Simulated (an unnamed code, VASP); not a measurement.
# Two plane-wave programs on Br

```
CELL_PARAMETERS angstrom
3.89843 -2.15463 0.00000
3.89843 2.15463 0.00000
0.00000 0.00000 8.68710
ATOMIC_POSITIONS crystal
Br 0.85847 0.14153 0.11805
Br 0.14153 0.85847 0.88195
Br 0.35847 0.64153 0.38195
Br 0.64153 0.35847 0.61805
```

Alike in both runs: task single point; functional HSE06; k mesh 4 × 4 × 2; occupations gaussian, width 0.05 eV; no spin polarisation.

|  | VASP | unnamed code |
| --- | --- | --- |
| version | VASP 6.6.1 | unnamed code |
| potentials or method | VASP PAW PBE potentials, release 64 (Br) | scalar-relativistic, plane waves, PAW |
| plane-wave cutoff (eV) | 520 | 420 |
| valence electrons in the cell | 28 | 28 |

|  | VASP | unnamed code | unnamed code less VASP |
| --- | --- | --- | --- |
| gap on the k mesh at the Fermi level (eV) | 2.53 | 2.53 | -0.001 |
| least direct gap on the mesh (eV) | 2.59 | 2.59 | 0.000 |
| pressure (GPa) | -0.9 | -0.9 | +0.06 |
| traceless stress, the component that is largest in VASP (GPa) | -1.41 | -1.35 | +0.062 |
| rms of the force components (eV/Å) | 0.458 | 0.447 | -0.0109 |

Atom by atom the forces differ by 0.011 eV/Å (rms over components). The unnamed code's warnings: stress exchange threshold loose, stress scf threshold loose.
